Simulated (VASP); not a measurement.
Crystal: Al2BP3.

```
CELL_PARAMETERS angstrom
3.70394 -0.01081 -0.05336
-1.86133 3.13701 0.02367
-0.27020 -0.01760 18.08614
ATOMIC_POSITIONS crystal
Al 0.37675 0.70215 0.01385
Al 0.32941 0.69227 0.34413
Al 0.31502 0.64942 0.65965
Al 0.68249 0.34089 0.83277
B 0.62209 0.33724 0.16918
B 0.70208 0.35910 0.50330
P 0.31226 0.62330 0.14070
P 0.35671 0.66752 0.46455
P 0.29828 0.64823 0.78176
P 0.64994 0.33085 0.28324
P 0.68682 0.31395 0.60121
P 0.66814 0.33508 0.95566
```

```yaml
Program: VASP 6.6.1
Task: relaxation of cell and atoms
Functional: PBE
Potentials_or_basis: VASP PAW PBE potentials, release 64 (Al, B, P)
Cutoff: 600 eV
k_mesh: 6 × 6 × 1
Occupations: gaussian, width 0.1 eV
Spin: no spin polarisation
```

At the start: pressure 3.6 GPa; volume 17.48 Å³/atom.

Problem. How do energy, volume and symmetry change on relaxing?

Solution. Over 24 steps the energy falls by 140.3 meV/atom and the volume is 17.80 Å³/atom (+1.9 %); space group P1 (No. 1, to 0.1 Å) before, P3m1 (No. 156, to 0.1 Å).

Step by step:
| step | energy change (eV) | largest force (eV/Å) | pressure (GPa) | volume (Å³) |
| --- | --- | --- | --- | --- |
| 1 | 0.0000 | 4.0250 | 3.59 | 209.74 |
| 2 | -0.8937 | 1.9462 | -2.94 | 221.41 |
| 3 | -1.3051 | 1.3537 | -1.81 | 216.71 |
| 4 | -1.5788 | 0.5664 | 0.44 | 212.34 |
| 5 | -1.5798 | 0.5762 | 0.30 | 212.58 |
| 6 | -1.6329 | 0.2829 | 0.29 | 212.99 |
| 7 | -1.6334 | 0.2314 | 0.28 | 212.96 |
| 8 | -1.6481 | 0.1739 | -0.12 | 213.89 |
| 9 | -1.6499 | 0.1973 | -0.31 | 214.34 |
| 10 | -1.6595 | 0.1407 | -0.07 | 213.86 |
| 11 | -1.6615 | 0.1653 | 0.10 | 213.52 |
| 12 | -1.6688 | 0.0986 | 0.07 | 213.52 |
| 13 | -1.6696 | 0.1179 | 0.06 | 213.52 |
| 14 | -1.6755 | 0.0939 | -0.11 | 213.77 |
| 15 | -1.6760 | 0.0995 | -0.18 | 213.87 |
| 16 | -1.6788 | 0.0773 | 0.12 | 213.24 |
| 17 | -1.6789 | 0.0712 | 0.08 | 213.33 |
| 18 | -1.6802 | 0.0676 | 0.02 | 213.49 |
| 19 | -1.6803 | 0.0730 | 0.01 | 213.52 |
| 20 | -1.6815 | 0.0508 | -0.05 | 213.68 |
| 21 | -1.6817 | 0.0742 | -0.08 | 213.78 |
| 22 | -1.6826 | 0.0405 | 0.01 | 213.63 |
| 23 | -1.6827 | 0.0395 | 0.04 | 213.58 |
| 24 | -1.6831 | 0.0244 | -0.01 | 213.64 |

Final structure:
```
Al B P
1.0
     3.65389   -0.00016   -0.00291
    -1.82814    3.16408    0.00151
    -0.00569   -0.00326   18.47962
Al B P
4 2 6
Direct
  0.33141 0.66819 0.01228
  0.32952 0.66626 0.33431
  0.33983 0.66557 0.65604
  0.66709 0.33214 0.83398
  0.66353 0.33647 0.17572
  0.66937 0.33146 0.49757
  0.33046 0.67009 0.14191
  0.33525 0.66499 0.46370
  0.33366 0.66528 0.78374
  0.66234 0.33296 0.28351
  0.67293 0.33214 0.60538
  0.66462 0.33444 0.96184
```

Timing: the PBE cell relaxation behind this (12 atoms in its input) took 30 min (wall time) on one MPI rank of Intel Xeon Platinum 8488C (Sapphire Rapids). Launch command: `mpirun -np 1 vasp_std > vasp.out`. The host was shared, so the time is rough.
